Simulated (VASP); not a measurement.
A run of VASP 6.6.1:

The input POSCAR:

```
CsI
1.0
    4.6080834137      0.0000000000      0.0000000000
    0.0000000000      4.6080834137      0.0000000000
    0.0000000000      0.0000000000      4.6080834137
Cs I
1 1
Direct
    0.0000000000      0.0000000000      0.0000000000
    0.5000000000      0.5000000000      0.5000000000
```

The input INCAR.step1:

```
SYSTEM = CsI
ALGO = Normal
EDIFF = 1E-5
EDIFFG = -0.005
ENCUT = 500
GGA = PE
GGA_COMPAT = .False.
IBRION = 2
ISIF = 3
ISMEAR = -1
LASPH = .True.
LCHARG = .False.
LREAL = .False.
LWAVE = .True.
NBANDS = 15
NELM = 120
NELMIN = 4
NSW = 100
PREC = Accurate
SIGMA = 0.02
```

File INCAR.step2:

```
SYSTEM = CsI
ALGO = Normal
EDIFF = 1E-7
EDIFFG = -0.005
ENCUT = 500
GGA = PE
GGA_COMPAT = .False.
HFSCREEN = 0.2079
IBRION = 2
ISIF = 3
ISMEAR = -1
ISTART = 1
LASPH = .True.
LCHARG = .False.
LHFCALC = .True.
LREAL = .False.
LWAVE = .False.
NELM = 120
NELMIN = 4
NSW = 80
PREC = Accurate
PRECFOCK = Normal
SIGMA = 0.02
```

Contents of KPOINTS:

```
k-points
0
Gamma
  4 4 4
  0 0 0
```

Potentials or basis: VASP PAW PBE potentials, release 64 (Cs_sv, I).

Launch:

```sh
$ cat potpaw_PBE.64/Cs_sv/POTCAR potpaw_PBE.64/I/POTCAR > POTCAR
$ cp INCAR.step1 INCAR
$ mpirun -np 1 vasp_std > vasp.out
$ cp INCAR.step2 INCAR
$ mpirun -np 1 vasp_std > vasp.out
```

Hardware: 1 thread of AMD EPYC 9755 128-Core Processor (shared host).

How long does it take, and how much memory?

Run time: 71 min on 1 thread of AMD EPYC 9755 128-Core Processor, with other jobs on the host, peak memory 0.29 GiB. Counts: k points 10, ion steps 4.
